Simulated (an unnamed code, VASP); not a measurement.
# InGaAs2 in VASP and in the unnamed code

File POSCAR:

```
InGaAs2
1.0
    4.1532821655      0.0000000000      0.0000000000
    0.0000000000      4.1532821655      0.0000000000
    0.1184460526      0.0000000000      5.9223026311
In Ga As
1 1 2
Direct
    0.0042287123      0.0000000000      0.4999440447
    0.4999700624      0.5000000000     -0.0000442516
    0.4992207334      0.0000000000      0.7699241627
   -0.0034195080      0.5000000000      0.2301760442
```

Contents of INCAR.step1:

```
SYSTEM = InGaAs2
PREC = Accurate
ENCUT = 520
ISMEAR = 0
SIGMA = 0.01
LREAL = .False.
LASPH = .True.
NELM = 100
NBANDS = 26
GGA = PE
ALGO = Normal
EDIFF = 1E-4
LWAVE = .True.
LCHARG = .False.
```

The input INCAR.step2:

```
SYSTEM = InGaAs2
PREC = Accurate
ENCUT = 520
EDIFF = 1E-6
ISMEAR = 0
SIGMA = 0.01
LREAL = .False.
LASPH = .True.
NELM = 100
ALGO = Normal
ISIF = 2
LWAVE = .False.
LCHARG = .True.
METAGGA = R2SCAN
LMIXTAU = .True.
LELF = .True.
LVHAR = .True.
NBANDS = 26
ISTART = 1
```

File KPOINTS:

```
Automatic mesh
0
Gamma
  8 8 6
  0 0 0
```

Input for the unnamed code:

```yaml
crystal:
  lattice:
    - [4.1532821655, 0.0, 0.0]
    - [0.0, 4.1532821655, 0.0]
    - [0.1184460526, 0.0, 5.9223026311]
  atoms:
    - { symbol: In, position: [0.0042287123, 0.0, 0.4999440447] }
    - { symbol: Ga, position: [0.4999700624, 0.5, -4.42516e-05] }
    - { symbol: As, position: [0.4992207334, 0.0, 0.7699241627] }
    - { symbol: As, position: [-0.003419508, 0.5, 0.2301760442] }
basis:
  ecutwfc: 500
kpoints:
  mp_grid: { grid: [8, 8, 6] }
  band_path: { path: [VBM, CBM], npoints: 2 }
hamiltonian:
  xc: r2scan
scf:
  occupations: { method: gaussian, width: 0.01 }
output:
  forces: true
  stress: true
  eigenvalues: true
checkpoint:
  read: start.run
  write: ck
  compress: false
  write_wavefunctions: false
  write_every: 100000
```

Alike in both runs: task single point; functional r2SCAN; k mesh 8 × 8 × 6; occupations gaussian, width 0.01 eV; no spin polarisation.

```csv
,VASP,unnamed code
version,VASP 6.6.1,unnamed code
potentials or method,"VASP PAW PBE potentials, release 64 (In_d, Ga_d, As)","scalar-relativistic, plane waves, PAW"
plane-wave cutoff (eV),520,500
valence electrons in the cell,36,56
```

The unnamed code gave:

- gap on the k mesh at the Fermi level (eV): 0.28
- least direct gap on the mesh (eV): 0.28
- pressure (GPa): 0.0
- traceless stress, the component that is largest in VASP (GPa): -0.93

Problem. Estimate VASP's values.

Solution. gap on the k mesh at the Fermi level (eV): 0.27; least direct gap on the mesh (eV): 0.27; pressure (GPa): 0.0; traceless stress, the component that is largest in VASP (GPa): -0.94.

VASP's potentials were made for PBE, not for r2SCAN. With one functional, cell and mesh, what is left measures potentials, basis and numerics. VASP's potentials hold 36 valence electrons a cell and the unnamed code's 56, so a difference there can come from the potentials and not from the codes.

Time and hardware:

|  | VASP | unnamed code |
| --- | --- | --- |
| wall time | not given | 290 s |
| run on | 1 core | 1 thread |
| processor | Intel Xeon 6975P-C (Granite Rapids) | Intel Xeon at 2.5 GHz (Skylake/Cascade Lake) |
| launch command | `mpirun -np 1 vasp_std > vasp.out` | `dft run input.yaml --threads 1 --pin off --max-ram 2560MiB --backend cpu --events-out ev --progress --plain --runs-dir out` |

Each time is that of a single run on a host shared with other jobs, which can slow it. A run may also have computed things that aren't shown. The unnamed code was a development build. These times show the scale of the cost.
